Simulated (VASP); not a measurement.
# CdS (F-43m) in VASP: notebook

Runs on CdS. Level: HSE06. Tasks: single point, relaxation of cell and atoms.

Everything below comes from runs of VASP 6.6.1. Logs are shortened: lines on timing, memory, paths and dates and some standing lists are left out, and cuts for length are marked.

## (1) The cell of the first run

Symmetry: F-43m, No. 216, cubic system. Conventional cell: a = 5.886 Å, b = 5.886 Å, c = 5.886 Å, α = 90.00°, β = 90.00°, γ = 90.00°. Within 3.4 Å of Cd (site symmetry -43m) lie 4 S at 2.55 Å. Within 3.4 Å of S (site symmetry -43m) lie 4 Cd at 2.55 Å.

## (2) Single point, HSE06

Contents of POSCAR:

```
CdS
1.0
    0.0000000000      2.9432028922      2.9432028922
    2.9432028922      0.0000000000      2.9432028922
    2.9432028922      2.9432028922      0.0000000000
Cd S
1 1
Direct
    0.0000000000      0.0000000000      0.0000000000
    0.2500000000      0.2500000000      0.2500000000
```

Contents of INCAR.step1:

```
PREC     = Accurate       # precision mode
ENCUT    = 520            # plane-wave cutoff, eV
EDIFF    = 1E-5           # SCF threshold, eV
ISMEAR   = 0              # smearing method
SIGMA    = 0.02           # smearing width, eV
LREAL    = False          # projectors in reciprocal space
LASPH    = True           # aspherical terms in the spheres
NELM     = 60             # most SCF steps
ALGO     = Normal         # electronic algorithm
ISIF     = 2              # what is computed and relaxed
LWAVE    = True           # write WAVECAR
LCHARG   = False          # write CHGCAR
GGA      = PE             # functional
NBANDS   = 16             # bands
KPAR     = 2
```

Contents of INCAR.step2:

```
PREC     = Accurate       # precision mode
ENCUT    = 520            # plane-wave cutoff, eV
EDIFF    = 1E-6           # SCF threshold, eV
ISMEAR   = 0              # smearing method
SIGMA    = 0.02           # smearing width, eV
LREAL    = False          # projectors in reciprocal space
LASPH    = True           # aspherical terms in the spheres
NELM     = 60             # most SCF steps
ALGO     = Normal         # electronic algorithm
ISIF     = 2              # what is computed and relaxed
LWAVE    = False          # write WAVECAR
LCHARG   = False          # write CHGCAR
GGA      = PE             # functional
LHFCALC  = True           # exact exchange
HFSCREEN = 0.2079         # screening, 1/A
PRECFOCK = Normal       
ISTART   = 1            
NBANDS   = 16             # bands
KPAR     = 2
```

Contents of KPOINTS:

```
Automatic mesh
0
Gamma
  6 6 6
```

Potentials or basis: VASP PAW PBE potentials, release 64 (Cd, S).

Command:

```bash
> cat potpaw_PBE.64/Cd/POTCAR potpaw_PBE.64/S/POTCAR > POTCAR
> cp INCAR.step1 INCAR
> mpirun -np 2 vasp_std > vasp.out
> cp INCAR.step2 INCAR
> mpirun -np 2 vasp_std > vasp.out
```

OUTCAR:

```text
PREC = Accurate
   ENCUT = 520
   EDIFF = 1E-6
   ISMEAR = 0
   LREAL = False
   LASPH = True
   NELM = 60
   ISIF = 2
   GGA = PE
   LHFCALC = True
   HFSCREEN = 0.2079
   PRECFOCK = Normal
   ISTART = 1

 ion  position               nearest neighbor table
   1  0.000  0.000  0.000-   2 2.55   2 2.55   2 2.55   2 2.55
   2  0.250  0.250  0.250-   1 2.55   1 2.55   1 2.55   1 2.55

  LATTYP: Found a face centered cubic cell.
 ALAT       =     5.8864057844

  Lattice vectors:

 A1 = (   0.0000000000,   2.9432028922,   2.9432028922)
 A2 = (   2.9432028922,   0.0000000000,   2.9432028922)
 A3 = (   2.9432028922,   2.9432028922,   0.0000000000)

Analysis of symmetry for initial positions (statically):
=====================================================================
 Subroutine PRICEL returns:
 Original cell was already a primitive cell.

 Routine SETGRP: Setting up the symmetry group for a
 face centered cubic supercell.

 Subroutine GETGRP returns: Found 24 space group operations
 (whereof 24 operations were pure point group operations)
 out of a pool of 48 trial point group operations.

The static configuration has the point symmetry T_d .

Analysis of symmetry for dynamics (positions and initial velocities):
=====================================================================
 Subroutine PRICEL returns:
 Original cell was already a primitive cell.

 Routine SETGRP: Setting up the symmetry group for a
 face centered cubic supercell.

 Subroutine GETGRP returns: Found 24 space group operations
 (whereof 24 operations were pure point group operations)
 out of a pool of 48 trial point group operations.

The dynamic configuration has the point symmetry T_d .

 Subroutine INISYM returns: Found 24 space group operations
 (whereof 24 operations are pure point group operations),
 and found     1 'primitive' translations

----------------------------------------------------------------------------------------

                                     Primitive cell

  volume of cell :      50.9907

  direct lattice vectors                    reciprocal lattice vectors
     0.000000000  2.943202892  2.943202892    -0.169882953  0.169882953  0.169882953
     2.943202892  0.000000000  2.943202892     0.169882953 -0.169882953  0.169882953
     2.943202892  2.943202892  0.000000000     0.169882953  0.169882953 -0.169882953

  length of vectors
     4.162317447  4.162317447  4.162317447     0.294245907  0.294245907  0.294245907

  position of ions in fractional coordinates (direct lattice)
     0.000000000  0.000000000  0.000000000
     0.250000000  0.250000000  0.250000000

  ion indices of the primitive-cell ions
   primitive index   ion index
                 1           1
                 2           2

----------------------------------------------------------------------------------------

 KPOINTS: Automatic mesh

Automatic generation of k-mesh.
 Grid dimensions read from file:
 generate k-points for:    6    6    6

 Generating k-lattice:

  Cartesian coordinates                     Fractional coordinates (reciprocal lattice)
    -0.028313826  0.028313826  0.028313826     0.166666667  0.000000000  0.000000000
     0.028313826 -0.028313826  0.028313826     0.000000000  0.166666667  0.000000000
     0.028313826  0.028313826 -0.028313826     0.000000000  0.000000000  0.166666667

  Length of vectors
     0.049040984  0.049040984  0.049040984

  Shift w.r.t. Gamma in fractional coordinates (k-lattice)
     0.000000000  0.000000000  0.000000000

 Subroutine IBZKPT returns following result:
 ===========================================

 Found     16 irreducible k-points:

 Following reciprocal coordinates:
            Coordinates               Weight
  0.000000  0.000000  0.000000      1.000000
  0.166667  0.000000  0.000000      8.000000
  0.333333  0.000000  0.000000      8.000000
  0.500000  0.000000  0.000000      4.000000
  0.166667  0.166667  0.000000      6.000000
  0.333333  0.166667  0.000000     24.000000
[... 8 lines left out ...]
 -0.333333  0.333333  0.166667     24.000000
 -0.333333  0.500000  0.166667     12.000000
   k-points           NKPTS =     16   k-points in BZ     NKDIM =    216   number of bands    NBANDS=     16
   number of dos      NEDOS =    301   number of ions     NIONS =      2
   total plane-waves  NPLWV =  32768
   dimension x,y,z NGX =    32 NGY =   32 NGZ =   32
   dimension x,y,z NGXF=    64 NGYF=   64 NGZF=   64
   ions per type =               1   1
   NGX,Y,Z   is equivalent  to a cutoff of  12.78, 12.78, 12.78 a.u.
   NGXF,Y,Z  is equivalent  to a cutoff of  25.56, 25.56, 25.56 a.u.
 SYSTEM =  unknown system
   PREC   = accura    normal or accurate (medium, high low for compatibility)
   ISTART =      1    job   : 0-new  1-cont  2-samecut
   ICHARG =      0    charge: 1-file 2-atom 10-const
   ISPIN  =      1    spin polarized calculation?
   LNONCOLLINEAR =      F non collinear calculations
   LSORBIT =      F    spin-orbit coupling
   LASPH  =      T    aspherical Exc in radial PAW
   ENCUT  =  520.0 eV  38.22 Ry    6.18 a.u.   7.74  7.74  7.74*2*pi/ulx,y,z
   NELM   =     60;   NELMIN=  2; NELMDL=  0     # of ELM steps
   EDIFF  = 0.1E-05   stopping-criterion for ELM
   LREAL  =      F    real-space projection
   EDIFFG = 0.1E-04   stopping-criterion for IOM
   NSW    =      0    number of steps for IOM
   IBRION =     -1    ionic relax: 0-MD 1-quasi-New 2-CG
   NFREE  =      0    steps in history (QN), initial steepest desc. (CG)
   ISIF   =      2    stress and relaxation
   ISYM   =      3    0-nonsym 1-usesym 2-fastsym
   POTIM  = 0.5000    time-step for ionic-motion
   TEBEG  =    0.0;   TEEND  =   0.0 temperature during run
   PSTRESS=    0.0 pullay stress
   NELECT =      18.0000    total number of electrons
   NUPDOWN=      -1.0000    fix difference up-down
   EMIN   =  10.00;   EMAX   =-10.00  energy-range for DOS
   EFERMI =   0.00;   METHOD = LEGACY
   ISMEAR =     0;   SIGMA  =   0.02  broadening in eV -4-tet -1-fermi 0-gaus
   EFERMI_NEDOS =   21; number of points for ismear=-14 and -15
   IALGO  =     38    algorithm
   IMIX   =      1    mixing-type and parameters
     AMIX     =   0.40;   BMIX     =  1.00
     AMIX_MAG =   1.60;   BMIX_MAG =  1.00
  volume/ion in A,a.u.               =      25.50       172.05
  Fermi-wavevector in a.u.,A,eV,Ry     =   1.157006  2.186424 18.213602  1.338662
  Thomas-Fermi vector in A             =   2.293621
   LORBIT       =      0    0 simple, 1 ext, 2 COOP (PROOUT), +10 PAW based schemes
   GGA     = PE    functional components
   LHFCALC =     T    Hartree Fock is set to
   PRECFOCK=normal    Normal, Fast or Accurate (Low or Medium for compatibility)
   ENCUT4O =  -1.0   cutoff for four orbital integrals eV
   NKREDX  =     1    reduce k-point grid by
   NKREDY  =     1    reduce k-point grid by
   NKREDZ  =     1    reduce k-point grid by
   AEXX    =    0.2500 exact exchange contribution
   HFSCREEN=    0.2079 screening length (either q_TF or 0.3 A-1)
   HFSCREENC=   0.2079 screening length for correlation (either q_TF or 0.3 A-1)
   ENCUTFOCK=  -1.0 apply spherical cutoff to Coloumb kernel
   IVDW    =     0    specifies the selected vdW correction
   LEPSILON=     F    determine dielectric tensor
   LRPA    =     F    only Hartree local field effects (RPA)
 non-spin polarized calculation
 Gauss-broadening in eV      SIGMA  =   0.02
  energy-cutoff  :      520.00
  volume of cell :       50.99
 maximum number of plane-waves:      1384
  NGX = 24; NGY = 24; NGZ = 24

 number of electron      18.0000005 magnetization

 Free energy of the ion-electron system (eV)
  ---------------------------------------------------
  ext. energy  EPLUGINS =         0.00000000
  ---------------------------------------------------
  free energy    TOTEN  =        -7.62094700 eV

  energy without entropy =       -7.62094700  energy(sigma->0) =       -7.62094700

 E-fermi :   0.5306     XC(G=0):  -7.4925

 val. band max:        0.4379551942   @ k =   0.0000   0.0000   0.0000
 cond. band min:       2.5375769943   @ k =   0.0000   0.0000   0.0000
 fundamental gap:      2.0996218001
 Fermi energy:         0.5306465975

 k-point     1 :       0.0000    0.0000    0.0000
  band No.  band energies     occupation
      1     -12.9509      2.00000
      2      -8.3292      2.00000
      3      -8.3292      2.00000
      4      -8.3292      2.00000
      5      -7.8820      2.00000
      6      -7.8820      2.00000
[... 8 lines left out ...]
     15      13.1783      0.00000
     16      13.1783      0.00000

 k-point     2 :       0.1667    0.0000    0.0000
  band No.  band energies     occupation
      1     -12.8433      2.00000
      2      -8.2943      2.00000
      3      -8.2943      2.00000
      4      -8.2182      2.00000
      5      -7.8827      2.00000
      6      -7.8827      2.00000
[... 8 lines left out ...]
     15      12.3137      0.00000
     16      13.3691      0.00000

 k-point     3 :       0.3333    0.0000    0.0000
  band No.  band energies     occupation
      1     -12.6294      2.00000
      2      -8.2366      2.00000
      3      -8.2366      2.00000
      4      -7.8682      2.00000
      5      -7.8682      2.00000
      6      -7.8398      2.00000
[... 8 lines left out ...]
     15      12.7786      0.00000
     16      12.7786      0.00000

 k-point     4 :       0.5000    0.0000    0.0000
  band No.  band energies     occupation
      1     -12.5245      2.00000
      2      -8.2161      2.00000
      3      -8.2161      2.00000
      4      -7.8505      2.00000
      5      -7.8505      2.00000
      6      -7.4904      2.00000
[... 8 lines left out ...]
     15      14.3428      0.00000
     16      14.3428      0.00000

 k-point     5 :       0.1667    0.1667    0.0000
  band No.  band energies     occupation
      1     -12.8080      2.00000
      2      -8.2583      2.00000
      3      -8.2583      2.00000
      4      -8.2321      2.00000
      5      -7.9027      2.00000
      6      -7.8631      2.00000
[... 8 lines left out ...]
     15      13.3792      0.00000
     16      15.0697      0.00000

 k-point     6 :       0.3333    0.1667    0.0000
  band No.  band energies     occupation
      1     -12.6310      2.00000
      2      -8.2171      2.00000
      3      -8.1903      2.00000
      4      -8.0105      2.00000
      5      -7.8462      2.00000
      6      -7.8399      2.00000
[... 8 lines left out ...]
     15      13.6073      0.00000
     16      14.5664      0.00000
[... 115 lines left out ...]
 k-point    13 :       0.5000    0.5000    0.0000
  band No.  band energies     occupation
      1     -12.3945      2.00000
      2      -8.1003      2.00000
      3      -8.0116      2.00000
      4      -8.0116      2.00000
      5      -7.8059      2.00000
      6      -7.4069      2.00000
[... 8 lines left out ...]
     15      14.1963      0.00000
     16      15.2956      0.00000

 k-point    14 :       0.5000    0.3333    0.1667
  band No.  band energies     occupation
      1     -12.4943      2.00000
      2      -8.1536      2.00000
      3      -8.1410      2.00000
      4      -7.9630      2.00000
      5      -7.8471      2.00000
      6      -7.5574      2.00000
[... 8 lines left out ...]
     15      14.7427      0.00000
     16      15.0577      0.00000

 k-point    15 :      -0.3333    0.3333    0.1667
  band No.  band energies     occupation
      1     -12.4282      2.00000
      2      -8.1461      2.00000
      3      -8.1092      2.00000
      4      -7.9205      2.00000
      5      -7.8653      2.00000
      6      -7.3139      2.00000
[... 8 lines left out ...]
     15      14.1600      0.00000
     16      15.1515      0.00000

 k-point    16 :      -0.3333    0.5000    0.1667
  band No.  band energies     occupation
      1     -12.3959      2.00000
      2      -8.1009      2.00000
      3      -8.0821      2.00000
      4      -7.9563      2.00000
      5      -7.8446      2.00000
      6      -7.2816      2.00000
[... 8 lines left out ...]
     15      15.0096      0.00000
     16      15.0569      0.00000

------------------------ aborting loop because EDIFF is reached ----------------------------------------

  FORCE on cell =-STRESS in cart. coord.  units (eV):
  Direction    XX          YY          ZZ          XY          YZ          ZX
  --------------------------------------------------------------------------------------
  -------------------------------------------------------------------------------------
  Total        0.0811073      0.0811073      0.0811073      0.0000000      0.0000000      0.0000000
  in kB        2.5484711      2.5484711      2.5484711      0.0000000      0.0000000      0.0000000
  external PRESSURE =       2.5484711 kB  Pullay stress =       0.0000000 kB

 VOLUME and BASIS-vectors are now :
 -----------------------------------------------------------------------------
  energy-cutoff  :      520.00
  volume of cell :       50.99
      direct lattice vectors                 reciprocal lattice vectors
     0.000000000  2.943202892  2.943202892    -0.169882953  0.169882953  0.169882953
     2.943202892  0.000000000  2.943202892     0.169882953 -0.169882953  0.169882953
     2.943202892  2.943202892  0.000000000     0.169882953  0.169882953 -0.169882953

 POSITION                                       TOTAL-FORCE (eV/Angst)
 -----------------------------------------------------------------------------------
      0.00000      0.00000      0.00000         0.000000     -0.000000     -0.000000
      1.47160      1.47160      1.47160        -0.000000      0.000000      0.000000
 -----------------------------------------------------------------------------------
    total drift:                                0.000065      0.000054      0.000039

  FREE ENERGIE OF THE ION-ELECTRON SYSTEM (eV)
  ---------------------------------------------------
  free  energy   TOTEN  =        -7.6209469955 eV

  energy  without entropy=       -7.6209469955  energy(sigma->0) =       -7.62094700
```

Run time: 8.4 min. Hardware: 2 MPI ranks of Intel Xeon 6975P-C (Granite Rapids), shared host; peak memory 0.28 GiB.

What came out:

* Free energy: -7.6209 eV
* Pressure: 0.3 GPa
* Band gap on the k mesh: 2.10 eV

Levels at points of the mesh, in eV from the valence-band top:
| k point | band 7 | band 8 | band 9 | band 10 | band 11 | band 12 |
| --- | --- | --- | --- | --- | --- | --- |
| (0.00, 0.00, 0.00) | 0.00 | 0.00 | 0.00 | 2.10 | 7.71 | 7.71 |
| (0.50, 0.00, 0.00) | -4.52 | -0.76 | -0.76 | 4.06 | 8.15 | 8.15 |
| (0.50, 0.50, 0.00) | -4.09 | -1.91 | -1.91 | 4.49 | 5.43 | 10.41 |

Caveat: the PAW data sets were made with another functional, which shifts forces and pressure a little.

## (3) Relaxation of cell and atoms, HSE06

This run uses another cell than the first one, of 24.81 Å³/atom.

Contents of POSCAR:

```
CdS
1.0
    0.0000000000      2.9165000000      2.9165000000
    2.9165000000      0.0000000000      2.9165000000
    2.9165000000      2.9165000000      0.0000000000
Cd S
1 1
Direct
    0.0000000000      0.0000000000      0.0000000000
    0.2500000000      0.2500000000      0.2500000000
```

Contents of INCAR.step1:

```
PREC = Accurate ; ENCUT = 600
EDIFF = 1E-5 ; ISMEAR = 0
SIGMA = 0.02 ; LREAL = F
LASPH = T ; NELM = 60
ALGO = Normal ; LWAVE = T
LCHARG = F ; GGA = PE
NBANDS = 16 ; KPAR = 2
```

Contents of INCAR.step2:

```
PREC = Accurate ; ENCUT = 600
EDIFF = 1E-7 ; ISMEAR = 0
SIGMA = 0.02 ; LREAL = F
LASPH = T ; NELM = 60
ALGO = Normal ; ISIF = 3
LWAVE = F ; LCHARG = F
GGA = PE ; LHFCALC = T
HFSCREEN = 0.2079 ; PRECFOCK = Normal
IBRION = 2 ; NSW = 100
EDIFFG = -0.005 ; ISTART = 1
KPAR = 2
```

KPOINTS is that of step 2.

Potentials or basis: VASP PAW PBE potentials, release 64 (Cd, S).

Command:

```bash
> cat potpaw_PBE.64/Cd/POTCAR potpaw_PBE.64/S/POTCAR > POTCAR
> cp INCAR.step1 INCAR
> mpirun -np 2 vasp_std > vasp.out
> cp INCAR.step2 INCAR
> mpirun -np 2 vasp_std > vasp.out
```

Wall time 63 min (2 MPI ranks of Intel Xeon 6975P-C (Granite Rapids), shared host); peak memory 0.32 GiB.

Results (log left out):

```
Free energy                           : -7.6208 eV
Relaxed volume                        : 25.60 Å³/atom
Relaxed cell                          : a = 4.168 Å, b = 4.168 Å, c = 4.168 Å, α = 60.00°, β = 60.00°, γ = 60.00°
Space group after relaxing (to 0.1 Å) : F-43m (No. 216)
Energy gained by relaxing             : 4.8 meV/atom
Ionic steps                           : 3
Pressure after relaxing               : 0.0 GPa
Band gap on the k mesh                : 2.09 eV
```

Step by step:
```tsv
step	energy change (eV)	largest force (eV/Å)	pressure (GPa)	volume (Å³)
1	0.0000	0.0000	2.00	49.62
2	-0.0080	0.0000	-0.75	51.87
3	-0.0096	0.0000	0.00	51.20
```

Final structure:
```
CELL_PARAMETERS angstrom
0.00000 2.94720 2.94720
2.94720 0.00000 2.94720
2.94720 2.94720 0.00000
ATOMIC_POSITIONS crystal
Cd 0.00000 0.00000 0.00000
S 0.25000 0.25000 0.25000
```

Levels at points of the mesh, in eV from the valence-band top:
| k point | band 6 | band 7 | band 8 | band 9 | band 10 | band 11 | band 12 | band 13 |
| --- | --- | --- | --- | --- | --- | --- | --- | --- |
| (0.00, 0.00, 0.00) | -8.31 | 0.00 | 0.00 | 0.00 | 2.09 | 7.71 | 7.71 | 7.71 |
| (0.50, 0.00, 0.00) | -7.93 | -4.49 | -0.76 | -0.76 | 4.05 | 8.14 | 8.14 | 8.58 |
| (0.50, 0.50, 0.00) | -7.84 | -4.07 | -1.90 | -1.90 | 4.49 | 5.43 | 10.39 | 12.08 |

Caveat: the PAW data sets were made with another functional, which shifts forces and pressure a little. Zero-point motion and thermal expansion aren't in these numbers.
